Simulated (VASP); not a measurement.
A run of VASP 6.6.1:

File INCAR:

```
PREC = Accurate
ENCUT = 500
EDIFF = 1E-7
ISMEAR = 0
SIGMA = 0.02
LREAL = False
LASPH = True
NELM = 120
ALGO = Normal
ISIF = 3
LWAVE = False
LCHARG = False
GGA = PE
IVDW = 12
IBRION = 2
NSW = 70
EDIFFG = -0.02
GGA_COMPAT = False
NELMIN = 4
```

Contents of KPOINTS:

```
regular mesh
0
Gamma
  8 8 8
```

Contents of POSCAR:

```
ZnSe
1.0
    0.0000000000      2.8324425200      2.8324425200
    2.8324425200      0.0000000000      2.8324425200
    2.8324425200      2.8324425200      0.0000000000
Zn Se
1 1
Direct
    0.0000000000      0.0000000000      0.0000000000
    0.7500000000      0.7500000000      0.7500000000
```

Potentials or basis: VASP PAW PBE potentials, release 64 (Zn, Se).

The run is started by

```bash
$ cat potpaw_PBE.64/Zn/POTCAR potpaw_PBE.64/Se/POTCAR > POTCAR
$ mpirun -np 1 vasp_std > vasp.out
```

Hardware: 1 thread of Intel(R) Xeon(R) Platinum 8375C CPU @ 2.90GHz (Ice Lake), on a shared host.

Q: Estimate the wall time of this run.

A: Run time: 14 s on 1 thread of Intel(R) Xeon(R) Platinum 8375C CPU @ 2.90GHz (Ice Lake), with other jobs on the host, peak memory 0.18 GiB. Counts: scf iterations 13, k points 29, ion steps 1.
